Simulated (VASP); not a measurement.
# PtSe2 in VASP: further runs

The runs below take PtSe2 through single point, with PBE+D3(BJ).

All numbers are computed with VASP 6.6.1; they aren't measurements. Logs are shortened: lines on timing, memory, paths and dates and some standing lists are left out, and cuts for length are marked.

## 1. The cell of the first run

Symmetry: P-3m1, No. 164, trigonal system. Conventional cell: a = 3.772 Å, b = 3.772 Å, c = 4.822 Å, α = 90.00°, β = 90.00°, γ = 120.00°. Within 3.3 Å of Pt (site symmetry -3m) lie 6 Se at 2.53 Å. Within 3.4 Å of Se (site symmetry 3m) lie 3 Pt at 2.53 Å and 6 Se at 3.14 to 3.36 Å.

## 2. Single point, PBE+D3(BJ)

The input, INCAR:

```
PREC = Accurate
ENCUT = 500
EDIFF = 1E-6
ISMEAR = 0
SIGMA = 0.15
LREAL = False
LASPH = True
NELM = 120
ALGO = Normal
ISIF = 2
LWAVE = False
LCHARG = False
GGA = PE
IVDW = 12
NBANDS = 31
GGA_COMPAT = False
```

The input, KPOINTS:

```
Automatic mesh
0
Gamma
  10 8 6
```

The input, POSCAR:

```
PtSe2
1.0
   -3.7715031148      0.0000000000      0.0000000000
    0.0000000000      0.0000000000     -4.8219239346
    0.0000000000     -6.5324350157      0.0000000000
Pt Se
2 4
Direct
    0.0000000000      0.0000000000      0.0000000000
    0.5000000000      0.0000000000      0.5000000000
    0.5000000000      0.7344788903      0.1666666667
    0.0000000000      0.7344788903      0.6666666667
    0.0000000000      0.2655211097      0.3333333333
    0.5000000000      0.2655211097      0.8333333333
```

Potentials or basis: VASP PAW PBE potentials, release 64 (Pt, Se).

Command:

```
$ cat potpaw_PBE.64/Pt/POTCAR potpaw_PBE.64/Se/POTCAR > POTCAR
$ mpirun -np 1 vasp_std > vasp.out
```

OUTCAR:

```text
PREC = Accurate
   ENCUT = 500
   EDIFF = 1E-6
   ISMEAR = 0
   LREAL = False
   LASPH = True
   NELM = 120
   ISIF = 2
   GGA = PE
   IVDW = 12
 IVDW          = 12

 ion  position               nearest neighbor table
   1  0.000  0.000  0.000-   4 2.53   5 2.53   3 2.53   6 2.53   3 2.53   6 2.53
   2  0.500  0.000  0.500-   3 2.53   6 2.53   5 2.53   4 2.53   4 2.53   5 2.53
   3  0.500  0.734  0.167-   2 2.53   1 2.53   1 2.53
   4  0.000  0.734  0.667-   1 2.53   2 2.53   2 2.53
   5  0.000  0.266  0.333-   1 2.53   2 2.53   2 2.53
   6  0.500  0.266  0.833-   2 2.53   1 2.53   1 2.53

  LATTYP: Found a simple orthorhombic cell.
 ALAT       =     3.7715031148
 B/A-ratio  =     1.2785151670
 C/A-ratio  =     1.7320508076

  Lattice vectors:

 A1 = (  -3.7715031148,   0.0000000000,   0.0000000000)
 A2 = (   0.0000000000,   0.0000000000,  -4.8219239346)
 A3 = (   0.0000000000,  -6.5324350157,   0.0000000000)

Analysis of symmetry for initial positions (statically):
=====================================================================
 Subroutine PRICEL returns following result:

  LATTYP: Found a hexagonal cell.
 ALAT       =     3.7715031148
 C/A-ratio  =     1.2785151670

  Lattice vectors:

 A1 = (  -1.8857515574,  -3.2662175078,   0.0000000000)
 A2 = (  -1.8857515574,   3.2662175078,   0.0000000000)
 A3 = (   0.0000000000,   0.0000000000,  -4.8219239346)

   2 primitive cells build up your supercell.

 Routine SETGRP: Setting up the symmetry group for a
 simple orthorhombic supercell.

 Subroutine GETGRP returns: Found  4 space group operations
 (whereof  4 operations were pure point group operations)
 out of a pool of  8 trial point group operations.

The static configuration has the point symmetry C_2h.

Analysis of symmetry for dynamics (positions and initial velocities):
=====================================================================
 Subroutine PRICEL returns following result:

  LATTYP: Found a hexagonal cell.
 ALAT       =     3.7715031148
 C/A-ratio  =     1.2785151670

  Lattice vectors:

 A1 = (  -1.8857515574,  -3.2662175078,   0.0000000000)
 A2 = (  -1.8857515574,   3.2662175078,   0.0000000000)
 A3 = (   0.0000000000,   0.0000000000,  -4.8219239346)

   2 primitive cells build up your supercell.

 Routine SETGRP: Setting up the symmetry group for a
 simple orthorhombic supercell.

 Subroutine GETGRP returns: Found  4 space group operations
 (whereof  4 operations were pure point group operations)
 out of a pool of  8 trial point group operations.

The dynamic configuration has the point symmetry C_2h.

 Subroutine INISYM returns: Found  4 space group operations
 (whereof  4 operations are pure point group operations),
 and found     2 'primitive' translations

----------------------------------------------------------------------------------------

                                     Primitive cell

  volume of cell :      59.3991

  direct lattice vectors                    reciprocal lattice vectors
    -1.885751557 -3.266217508  0.000000000    -0.265146274 -0.153082273  0.000000000
    -1.885751557  3.266217508  0.000000000    -0.265146274  0.153082273  0.000000000
     0.000000000  0.000000000 -4.821923935     0.000000000  0.000000000 -0.207386100

  length of vectors
     3.771503115  3.771503115  4.821923935     0.306164546  0.306164546  0.207386100

  position of ions in fractional coordinates (direct lattice)
     0.000000000  0.000000000  0.000000000
     0.666666667  0.333333333  0.734478890
     0.333333333  0.666666667  0.265521110

  ion indices of the primitive-cell ions
   primitive index   ion index
                 1           1
                 2           4
                 3           5

----------------------------------------------------------------------------------------

 KPOINTS: Automatic mesh

Automatic generation of k-mesh.
 Grid dimensions read from file:
 generate k-points for:   10    8    6

 Generating k-lattice:

  Cartesian coordinates                     Fractional coordinates (reciprocal lattice)
    -0.026514627  0.000000000  0.000000000     0.100000000  0.000000000  0.000000000
     0.000000000  0.000000000 -0.025923263     0.000000000  0.125000000  0.000000000
     0.000000000 -0.025513712  0.000000000     0.000000000  0.000000000  0.166666667

  Length of vectors
     0.026514627  0.025923263  0.025513712

  Shift w.r.t. Gamma in fractional coordinates (k-lattice)
     0.000000000  0.000000000  0.000000000

 Subroutine IBZKPT returns following result:
 ===========================================

 Found    156 irreducible k-points:

 Following reciprocal coordinates:
            Coordinates               Weight
  0.000000  0.000000  0.000000      1.000000
  0.100000  0.000000  0.000000      2.000000
  0.200000  0.000000  0.000000      2.000000
  0.300000  0.000000  0.000000      2.000000
  0.400000  0.000000  0.000000      2.000000
  0.500000  0.000000  0.000000      1.000000
[... 16 lines left out ...]
  0.400000  0.375000  0.000000      4.000000
  0.500000  0.375000  0.000000      2.000000
 [... further k-points ...]
   k-points           NKPTS =    156   k-points in BZ     NKDIM =    156   number of bands    NBANDS=     31
   number of dos      NEDOS =    301   number of ions     NIONS =      6
   total plane-waves  NPLWV =  48384
   dimension x,y,z NGX =    28 NGY =   36 NGZ =   48
   dimension x,y,z NGXF=    56 NGYF=   72 NGZF=   96
   ions per type =               2   4
   NGX,Y,Z   is equivalent  to a cutoff of  12.34, 12.41, 12.22 a.u.
   NGXF,Y,Z  is equivalent  to a cutoff of  24.68, 24.82, 24.43 a.u.
 SYSTEM =  unknown system
   PREC   = accura    normal or accurate (medium, high low for compatibility)
   ISTART =      0    job   : 0-new  1-cont  2-samecut
   ICHARG =      2    charge: 1-file 2-atom 10-const
   ISPIN  =      1    spin polarized calculation?
   LNONCOLLINEAR =      F non collinear calculations
   LSORBIT =      F    spin-orbit coupling
   LASPH  =      T    aspherical Exc in radial PAW
   ENCUT  =  500.0 eV  36.75 Ry    6.06 a.u.   6.88  8.79 11.91*2*pi/ulx,y,z
   NELM   =    120;   NELMIN=  2; NELMDL= -5     # of ELM steps
   EDIFF  = 0.1E-05   stopping-criterion for ELM
   LREAL  =      F    real-space projection
   EDIFFG = 0.1E-04   stopping-criterion for IOM
   NSW    =      0    number of steps for IOM
   IBRION =     -1    ionic relax: 0-MD 1-quasi-New 2-CG
   NFREE  =      0    steps in history (QN), initial steepest desc. (CG)
   ISIF   =      2    stress and relaxation
   ISYM   =      2    0-nonsym 1-usesym 2-fastsym
   POTIM  = 0.5000    time-step for ionic-motion
   TEBEG  =    0.0;   TEEND  =   0.0 temperature during run
   PSTRESS=    0.0 pullay stress
   NELECT =      44.0000    total number of electrons
   NUPDOWN=      -1.0000    fix difference up-down
   EMIN   =  10.00;   EMAX   =-10.00  energy-range for DOS
   EFERMI =   0.00;   METHOD = LEGACY
   ISMEAR =     0;   SIGMA  =   0.15  broadening in eV -4-tet -1-fermi 0-gaus
   EFERMI_NEDOS =   21; number of points for ismear=-14 and -15
   IALGO  =     38    algorithm
   IMIX   =      4    mixing-type and parameters
     AMIX     =   0.40;   BMIX     =  1.00
     AMIX_MAG =   1.60;   BMIX_MAG =  1.00
  volume/ion in A,a.u.               =      19.80       133.61
  Fermi-wavevector in a.u.,A,eV,Ry     =   1.175680  2.221713 18.806288  1.382223
  Thomas-Fermi vector in A             =   2.312056
   LORBIT       =      0    0 simple, 1 ext, 2 COOP (PROOUT), +10 PAW based schemes
   GGA     = PE    functional components
   LHFCALC =     F    Hartree Fock is set to
   AEXX    =    0.0000 exact exchange contribution
   IVDW    =    12    specifies the selected vdW correction
   LEPSILON=     F    determine dielectric tensor
   LRPA    =     F    only Hartree local field effects (RPA)
 non-spin polarized calculation
 Gauss-broadening in eV      SIGMA  =   0.15
  energy-cutoff  :      500.00
  volume of cell :      118.80
 maximum number of plane-waves:      3052
   NGX = 13   NGY = 17   NGZ = 23

 number of electron      44.0000000 magnetization

 Free energy of the ion-electron system (eV)
  ---------------------------------------------------
  ext. energy  EPLUGINS =         0.00000000
  ---------------------------------------------------
  free energy    TOTEN  =       -28.40100970 eV

  energy without entropy =      -28.38408339  energy(sigma->0) =      -28.39254654

 E-fermi :   6.6959     XC(G=0): -10.8246

 val. band max:        6.6923506113   @ k =   0.5000   0.1250  -0.1667
 cond. band min:       6.6987650705   @ k =  -0.3000   0.3750  -0.1667
 fundamental gap:      0.0064144592
 Fermi energy:         6.6959258261

 k-point     1 :       0.0000    0.0000    0.0000
  band No.  band energies     occupation
      1      -8.9547      2.00000
      2      -7.1771      2.00000
      3      -6.9019      2.00000
      4      -5.8569      2.00000
      5      -0.4015      2.00000
      6      -0.3898      2.00000
[... 23 lines left out ...]
     30      12.8390      0.00000
     31      13.7266      0.00000

 k-point     2 :       0.1000    0.0000    0.0000
  band No.  band energies     occupation
      1      -8.8740      2.00000
      2      -7.1524      2.00000
      3      -6.8818      2.00000
      4      -5.9047      2.00000
      5      -0.3445      2.00000
      6      -0.2999      2.00000
[... 23 lines left out ...]
     30      13.2131      0.00000
     31      13.5170      0.00000

 k-point     3 :       0.2000    0.0000    0.0000
  band No.  band energies     occupation
      1      -8.6399      2.00000
      2      -7.0802      2.00000
      3      -6.8489      2.00000
      4      -6.0360      2.00000
      5      -0.2442      2.00000
      6      -0.0108      2.00000
[... 703 lines left out ...]
     30      13.9603      0.00000
     31      14.3922      0.00000

 k-point    24 :       0.5000    0.3750    0.0000
  band No.  band energies     occupation
      1      -7.1499      2.00000
      2      -7.1499      2.00000
      3      -6.8141      2.00000
      4      -6.8141      2.00000
      5      -0.0315      2.00000
      6      -0.0315      2.00000
[... 23 lines left out ...]
     30      13.3482      0.00000
     31      14.2173      0.00000

 [... further k-points ...]

------------------------ aborting loop because EDIFF is reached ----------------------------------------

 Edisp (eV)   -2.94059

 E8    (eV) :    -1.2634

  FORCE on cell =-STRESS in cart. coord.  units (eV):
  Direction    XX          YY          ZZ          XY          YZ          ZX
  --------------------------------------------------------------------------------------
  -------------------------------------------------------------------------------------
  Total       0.00761    -0.00866    -0.03792     0.00000    -0.00328     0.00000
  in kB       0.10262    -0.11677    -0.51143     0.00000    -0.04426     0.00000
  external pressure =       -0.18 kB  Pullay stress =        0.00 kB

 VOLUME and BASIS-vectors are now :
 -----------------------------------------------------------------------------
  energy-cutoff  :      500.00
  volume of cell :      118.80
      direct lattice vectors                 reciprocal lattice vectors
    -3.771503115  0.000000000  0.000000000    -0.265146274  0.000000000  0.000000000
     0.000000000  0.000000000 -4.821923935     0.000000000  0.000000000 -0.207386100
     0.000000000 -6.532435016  0.000000000     0.000000000 -0.153082273  0.000000000

 POSITION                                       TOTAL-FORCE (eV/Angst)
 -----------------------------------------------------------------------------------
      0.00000      0.00000      0.00000         0.000000      0.000000      0.000000
     -1.88575     -3.26622      0.00000        -0.000000      0.000000     -0.000000
     -1.88575     -1.08874     -3.54160         0.000000     -0.004254      0.000523
      0.00000     -4.35496     -3.54160         0.000000     -0.004254      0.000523
      0.00000     -2.17748     -1.28032         0.000000      0.004254     -0.000523
     -1.88575     -5.44370     -1.28032         0.000000      0.004254     -0.000523
 -----------------------------------------------------------------------------------
    total drift:                               -0.000000     -0.000000     -0.000000

  FREE ENERGIE OF THE ION-ELECTRON SYSTEM (eV)
  ---------------------------------------------------
  free  energy   TOTEN  =       -31.3416023125 eV

  energy  without entropy=      -31.3246760012  energy(sigma->0) =      -31.33313916
```

Wall time 6.5 min (1 thread of Intel Xeon 8259CL, shared host); peak memory 0.56 GiB.

What came out:

```yaml
Free_energy: -31.3416 eV
Pressure: 0.0 GPa
Largest_force: 0.004 eV/Å
Band_gap_on_the_k_mesh: zero (bands 22 and 23 overlap by 0.63 eV)
Dispersion_energy_per_atom: -0.490 eV
```

Forces on the atoms (eV/Å):
```
Pt   0.000  0.000  0.000
Pt   0.000  0.000  0.000
Se   0.000 -0.004  0.001
Se   0.000 -0.004  0.001
Se   0.000  0.004 -0.001
Se   0.000  0.004 -0.001
```

Caveat: spin-orbit coupling is left out, which moves the levels of the heavy elements.

(Continued in part 2 of 2.)
